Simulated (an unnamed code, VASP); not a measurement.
## Si3Ni: VASP beside the unnamed code

```xyz
4
Lattice="-1.9048 1.9048 3.5580 1.9048 -1.9048 3.5580 1.9048 1.9048 -3.5580" Properties=species:S:1:pos:R:3 pbc="T T T"
Si    0.0000    0.0000    3.5580
Si    1.9048    0.0000    1.7790
Si    0.0000    1.9048    1.7790
Ni    0.0000    0.0000    0.0000
```

Alike in both runs: functional PBE; k mesh 6 × 6 × 6; occupations gaussian, width 0.1 eV; no spin polarisation.

The unnamed code relaxed the structure, and its values are those at the end. VASP's run is a single point on that final structure, the one shown.

|  | VASP | unnamed code |
| --- | --- | --- |
| version | VASP 6.6.1 | unnamed code |
| potentials or method | VASP PAW PBE potentials, release 64 (Si, Ni) | scalar-relativistic, plane waves, PAW |
| plane-wave cutoff (eV) | 520 | 420 |
| valence electrons in the cell | 22 | 30 |

The unnamed code gave:

| Property | Result |
| --- | --- |
| gap on the k mesh at the Fermi level (eV) | none |
| pressure (GPa) | 0.0 |

Problem. What did VASP give for the same quantities?

Solution. gap on the k mesh at the Fermi level (eV): none; pressure (GPa): 0.2.

A gap of «none» marks a metal or a gap that the smearing closes. VASP's potentials hold 22 valence electrons a cell and the unnamed code's 30, so a difference there can come from the potentials and not from the codes.

The k mesh is coarse, so the values compare programs but aren't converged.

Run times:

- unnamed code: 8.5 s of wall time on 1 thread of an Intel Xeon 6975P-C (Granite Rapids), started by `dft run input.yaml --threads 1 --pin off --max-ram 2560MiB --backend cpu --events-out ev --progress --plain --runs-dir out`.

Each time is that of a single run on a host shared with other jobs, which can slow it. The unnamed code's time covers its whole relaxation, of 7 steps. The unnamed code was a development build. These times show the scale of the cost.
